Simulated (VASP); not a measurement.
Here is a VASP 6.6.1 calculation.

File INCAR:

```
  PREC = Accurate
  ENCUT = 500
  EDIFF = 1E-6
  ISMEAR = -1
  SIGMA = 0.1
  LREAL = False
  LASPH = True
  NELM = 120
  ALGO = Normal
  ISIF = 2
  LWAVE = False
  LCHARG = False
  GGA = CA
  NBANDS = 11
  GGA_COMPAT = False
```

File KPOINTS:

```
Automatic mesh
0
Gamma
  13 13 13
```

The input POSCAR:

```
Pt
1.0
   -1.5512407383      1.5512407383      1.5512407383
    1.5512407383     -1.5512407383      1.5512407383
    1.5512407383      1.5512407383     -1.5512407383
Pt
1
Direct
    0.0000000000      0.0000000000      0.0000000000
```

Potentials or basis: VASP PAW LDA potentials, release 64 (Pt).

Run with:

```sh
$ cat potpaw_LDA.64/Pt/POTCAR > POTCAR
$ mpirun -np 1 vasp_std > vasp.out
```

Estimate the band gap on the k mesh.

zero (bands 5 and 6 overlap by 2.27 eV).

What does it give for the pressure?

0.8 GPa.

Caveat: spin-orbit coupling is left out, which moves the levels of the heavy elements.

Run time: the LDA single point behind this took 16 s of wall time on one MPI rank of AMD EPYC 7R13. The host was shared with other jobs, which can slow a run.
